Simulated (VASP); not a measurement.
A run of VASP 6.6.1 is set up as follows.

Contents of POSCAR:

```
RbScS2
1.0
    1.8824770000      3.2790010000      0.0019760000
   -1.8689090000      3.2711680000      0.0044310000
   -0.0093630000     -2.1760920000      7.4109580000
Rb Sc S
1 1 2
Direct
    0.9704227513      0.0077882756      0.0131294678
    0.5048424730      0.4731639197      0.5142621024
    0.2326605634      0.2312487675      0.7105902637
    0.8287992140      0.7719658066      0.3234662391
```

Contents of INCAR.step1:

```
SYSTEM = RbScS2
PREC = Accurate
ENCUT = 520
EDIFF = 1E-5
ISMEAR = -1
SIGMA = 0.05
LREAL = .FALSE.
LASPH = .TRUE.
NELM = 100
ALGO = Normal
ISIF = 2
LWAVE = .TRUE.
GGA = PE
NBANDS = 24
```

File INCAR.step2:

```
SYSTEM = RbScS2
PREC = Accurate
ENCUT = 520
EDIFF = 1E-6
ISMEAR = -1
SIGMA = 0.05
LREAL = .FALSE.
LASPH = .TRUE.
NELM = 100
ALGO = Normal
ISIF = 2
LWAVE = .FALSE.
LCHARG = .TRUE.
GGA = PE
LHFCALC = .TRUE.
AEXX = 1.0
ALDAC = 0.0
AGGAC = 0.0
PRECFOCK = Normal
LELF = .TRUE.
LVHAR = .TRUE.
ISTART = 1
NBANDS = 24
```

Contents of KPOINTS:

```
regular mesh
0
G
  5 5 2
  0 0 0
```

Potentials or basis: VASP PAW PBE potentials, release 64 (Rb_sv, Sc_sv, S).

Command:

```console
$ cat potpaw_PBE.64/Rb_sv/POTCAR potpaw_PBE.64/Sc_sv/POTCAR potpaw_PBE.64/S/POTCAR > POTCAR
$ cp INCAR.step1 INCAR
$ mpirun -np 1 vasp_std > vasp.out
$ cp INCAR.step2 INCAR
$ mpirun -np 1 vasp_std > vasp.out
```

(1) Predict the largest force.

(2) Estimate the band gap on the k mesh.

## Answers

(1) 1.412 eV/Å.

(2) 9.31 eV (least direct gap 10.46 eV).

Caveat: the k points lie up to 0.42 Å⁻¹ apart; the PAW data sets were made with another functional, which shifts forces and pressure a little; an odd mesh through Γ misses points on the zone boundary, where band edges can lie.

Time and hardware: the HF single point behind this (4 atoms in its input) took 62 min of wall time on one MPI rank of Intel Xeon 6975P-C (Granite Rapids). The host was shared, so the time is rough.
